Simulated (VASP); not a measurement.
Here is a VASP 6.6.1 calculation.

INCAR

```
PREC = Accurate
ENCUT = 1000
EDIFF = 1E-6
ISMEAR = 0
SIGMA = 0.1
LREAL = False
LASPH = True
NELM = 120
ALGO = Normal
ISIF = 2
LWAVE = False
LCHARG = True
LDIPOL = True
IDIPOL = 3
DIPOL = 0.5 0.5 0.497
GGA = PS
LELF = True
LVHAR = True
LVACPOTAV = True
NBANDS = 36
GGA_COMPAT = False
NELMDL = -8
```

Contents of KPOINTS:

```
Automatic mesh
0
Gamma
  12 12 1
```

POSCAR

```
V4N
1.0
    2.5624431093      0.0000000000      0.0000000000
   -0.8541477031      2.4158945320      0.0000000000
    0.0000000000      0.0000000000     25.2766781127
V N
4 1
Direct
    0.5000000000      0.5000000000      0.3362783655
    0.0000000000      0.0000000000      0.4190513481
    0.5000000000      0.5000000000      0.5006064371
    0.0000000000      0.0000000000      0.5827374768
    0.0000000000      0.0000000000      0.6482606108
```

Potentials or basis: VASP PAW PBE potentials, release 64 (V_sv, N_h).

Launch:

```console
$ cat potpaw_PBE.64/V_sv/POTCAR potpaw_PBE.64/N_h/POTCAR > POTCAR
$ mpirun -np 1 vasp_std > vasp.out
```

**Question.** Predict the band gap on the k mesh.

**Answer.** Zero (an odd number of electrons rules out a gap without spin polarisation).

**Question.** Estimate the largest force.

**Answer.** 0.331 eV/Å.

Forces in eV/Å, atoms in the order of the input:
```
V    0.000  0.000  0.322
V    0.000  0.000 -0.331
V    0.000  0.000  0.009
V    0.000  0.000 -0.155
N    0.000  0.000  0.155
```

Caveat: the PAW data sets were made with another functional, which shifts forces and pressure a little; the run has no spin polarisation. With open d or f shells a metallic result of PBEsol can be an artefact of self-interaction; +U or a hybrid may open a gap.

Time and hardware: the PBEsol single point behind this (5 atoms in its input) took 31 min on one MPI rank of Intel Xeon Platinum 8259CL (Skylake/Cascade Lake). The host was shared with other jobs, which can slow a run.
